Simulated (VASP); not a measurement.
A run of VASP 6.6.1:

Contents of INCAR:

```
ALGO     = Normal         # electronic algorithm
EDIFF    = 1E-7           # SCF threshold, eV
EDIFFG   = -0.01          # ionic threshold
ENCUT    = 600            # plane-wave cutoff, eV
GGA      = PS             # functional
GGA_COMPAT= F            
IBRION   = 2              # ionic algorithm
ISIF     = 4              # what is computed and relaxed
ISMEAR   = 0              # smearing method
LASPH    = T              # aspherical terms in the spheres
LCHARG   = F              # write CHGCAR
LMAXMIX  = 6              # l up to which the mixer works
LREAL    = F              # projectors in reciprocal space
LWAVE    = F              # write WAVECAR
NELM     = 200            # most SCF steps
NELMIN   = 4            
NSW      = 60             # ionic steps
PREC     = Accurate       # precision mode
SIGMA    = 0.05           # smearing width, eV
```

KPOINTS

```
k-points
0
Gamma
  10 10 6
```

Contents of POSCAR:

```
AcC
1.0
    3.9614536127      0.0000000000      0.0000000000
   -1.9807268063      3.4307194645      0.0000000000
    0.0000000000      0.0000000000      6.4582708682
Ac C
2 2
Direct
    0.3333333333      0.6666666667      0.2500000000
    0.6666666667      0.3333333333      0.7500000000
    0.0000000000      0.0000000000      0.0000000000
    0.0000000000      0.0000000000      0.5000000000
```

Potentials or basis: VASP PAW PBE potentials, release 64 (Ac, C).

Command:

```bash
$ cat potpaw_PBE.64/Ac/POTCAR potpaw_PBE.64/C/POTCAR > POTCAR
$ mpirun -np 1 vasp_std > vasp.out
```

Hardware: 1 thread of Intel Xeon 8259CL, with other jobs on the host.

Task: Estimate the wall time of this run.

Result: Run time: 6.7 min on 1 thread of Intel Xeon 8259CL (shared host), peak memory 0.32 GiB. Counts: scf iterations 25, k points 56, ion steps 3.
